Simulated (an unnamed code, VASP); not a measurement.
**Lu3Si: VASP beside the unnamed code**

INCAR

```
SYSTEM = Lu3Si
ALGO = Fast
EDIFF = 1E-7
ENCUT = 520
GGA = PE
ISIF = 2
ISMEAR = -1
LASPH = .TRUE.
LCHARG = .FALSE.
LREAL = .FALSE.
LWAVE = .FALSE.
NBANDS = 48
NELM = 100
PREC = Accurate
SIGMA = 0.05
```

File KPOINTS:

```
k-points
0
G
  9 9 9
  0 0 0
```

POSCAR

```
Lu3Si
1.0
   -2.2376086529      2.2376086529      5.0549579408
    2.2376086529     -2.2376086529      5.0549579408
    2.2376086529      2.2376086529     -5.0549579408
Lu Si
3 1
Direct
    0.5000000000      0.5000000000      0.0000000000
    0.2500000000      0.7500000000      0.5000000000
    0.7500000000      0.2500000000      0.5000000000
    0.0000000000      0.0000000000      0.0000000000
```

input.yaml

```yaml
crystal:
  lattice:
    - [-2.2376086529, 2.2376086529, 5.0549579408]
    - [2.2376086529, -2.2376086529, 5.0549579408]
    - [2.2376086529, 2.2376086529, -5.0549579408]
  atoms:
    - { symbol: Lu, position: [0.5, 0.5, 0.0] }
    - { symbol: Lu, position: [0.25, 0.75, 0.5] }
    - { symbol: Lu, position: [0.75, 0.25, 0.5] }
    - { symbol: Si, position: [0.0, 0.0, 0.0] }
hamiltonian:
  xc: pbe
  pseudopotentials: { kind: paw }
kpoints:
  mp_grid: { grid: [9, 9, 9] }
scf:
  occupations: { method: fermi_dirac, width: 0.05 }
output:
  forces: true
  stress: true
  eigenvalues: true
```

Alike in both runs: task single point; functional PBE; k mesh 9 × 9 × 9; occupations fermi-dirac, width 0.05 eV; no spin polarisation.

|  | VASP | unnamed code |
| --- | --- | --- |
| version | VASP 6.6.1 | unnamed code |
| potentials or method | VASP PAW PBE potentials, release 64 (Lu, Si) | unnamed-code PAW |
| plane-wave cutoff (eV) | 520 | 420 |
| valence electrons in the cell | 79 | 79 |

The unnamed code gave:

| Quantity | Value |
| --- | --- |
| gap on the k mesh at the Fermi level (eV) | none |
| pressure (GPa) | -3.7 |
| traceless stress, the component that is largest in VASP (GPa) | 0.43 |

Question: What did VASP give for the same quantities?

Answer: gap on the k mesh at the Fermi level (eV): none; pressure (GPa): -3.8; traceless stress, the component that is largest in VASP (GPa): 0.43.

A gap of «none» marks a metal or a gap that the smearing closes. The functional is the same, so the differences come from potentials, cutoffs and numerics.

Spin-orbit coupling is off throughout.

Cost of the runs:

- unnamed code: 15 s of wall time on 2 threads of an Arm Neoverse V2, started by `dft run input.yaml --threads 2 --pin off --max-ram 5120MiB --backend cpu --events-out ev --progress --plain --runs-dir out`.

Each run was timed once on a shared host, so it is rough. A run may also have computed things that aren't shown. The unnamed code was a development build. These times show the scale of the cost.
